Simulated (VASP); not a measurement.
GaAs: single point with PBE

Crystal: GaAs.

```
Ga As
1.0
     0.04397    2.91444    2.91444
     2.91444    0.04397    2.91444
     2.91444    2.91444    0.04397
Ga As
1 1
Cartesian
  0.0052 0.0052 0.0052
  1.4630 1.4630 1.4630
```

| Property | Result |
| --- | --- |
| Program | VASP 6.6.1 |
| Task | single point |
| Functional | PBE |
| Potentials or basis | VASP PAW PBE potentials, release 64 (Ga_d, As) |
| Cutoff | 500 eV |
| k mesh | 8 × 8 × 8 |
| Occupations | gaussian, width 0.01 eV |
| Spin | non-collinear spin, zero start, spin-orbit coupling |
| Starting moments | [[0.0, 0.0, 0.0], [0.0, 0.0, 0.0]] μB |
| Dipole correction | no |
| Further INCAR settings | ALGO = Normal; EDIFF = 1e-06; NBANDS = 30 |

| Item | Value |
| --- | --- |
| Pressure | -1.0 GPa |
| Net moment | 0.00 μB per cell |
| Valence electrons inside the program's atomic spheres | Ga 11.60; As 2.79 |

Stress tensor (GPa, compression positive):
```
-0.99 -0.74 -0.74
-0.74 -0.99 -0.74
-0.74 -0.74 -0.99
```

Moments on the atoms (μB; x, y, z):
```
Ga  0.00 0.00 0.00
As  0.00 0.00 0.00
```

It took 4 min on 1 thread of Oxide Virtual Turin-like Processor, with other jobs on the host, peak memory 0.4 GiB.
